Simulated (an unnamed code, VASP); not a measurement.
## Two plane-wave programs on InSb

```
CELL_PARAMETERS angstrom
0.00000 -3.07518 -3.07518
0.00000 3.07518 -3.07518
6.15037 0.00000 0.00000
ATOMIC_POSITIONS crystal
In 0.53127 0.46873 0.50000
In 0.96873 0.03127 0.00000
Sb 0.47231 0.52769 0.00000
Sb 0.02769 0.97231 0.50000
```

Change from the starting cell: mode 4 frozen in at -0.192 Å and mode 6 at +0.000 Å (largest displacements).

Alike in both runs: task single point; functional PBE; k mesh 10 × 10 × 8; occupations gaussian, width 0.15 eV; no spin polarisation.

|  | VASP | unnamed code |
| --- | --- | --- |
| version | VASP 6.6.1 | unnamed code |
| potentials or method | VASP PAW PBE potentials, release 64 (In_d, Sb) | scalar-relativistic, plane waves, PAW |
| plane-wave cutoff (eV) | 500 | 420 |
| valence electrons in the cell | 36 | 56 |

The unnamed code gave:

```
gap on the k mesh at the Fermi level (eV)                     : none
pressure (GPa)                                                : -0.2
traceless stress, the component that is largest in VASP (GPa) : 0.42
rms of the force components (eV/Å)                            : 0.007
```

Estimate VASP's values.

gap on the k mesh at the Fermi level (eV): none; pressure (GPa): -0.2; traceless stress, the component that is largest in VASP (GPa): 0.42; rms of the force components (eV/Å): 0.008.

Atom by atom the forces differ by 0.001 eV/Å (rms over components). A gap of «none» marks a metal or a gap that the smearing closes. VASP's potentials hold 36 valence electrons a cell and the unnamed code's 56, so a difference there can come from the potentials and not from the codes.

Neither program's run includes spin-orbit coupling.

Time and hardware:

- unnamed code: 32 s of wall time on 2 threads of an Arm Neoverse N1, started by `dft run input.yaml --threads 2 --pin off --max-ram 4096MiB --backend cpu --events-out ev --progress --plain --runs-dir out`.

Each run was timed once on a host shared with other jobs, which can slow it. A run may also have computed things that aren't shown. The unnamed code was a development build. These times show the scale of the cost.
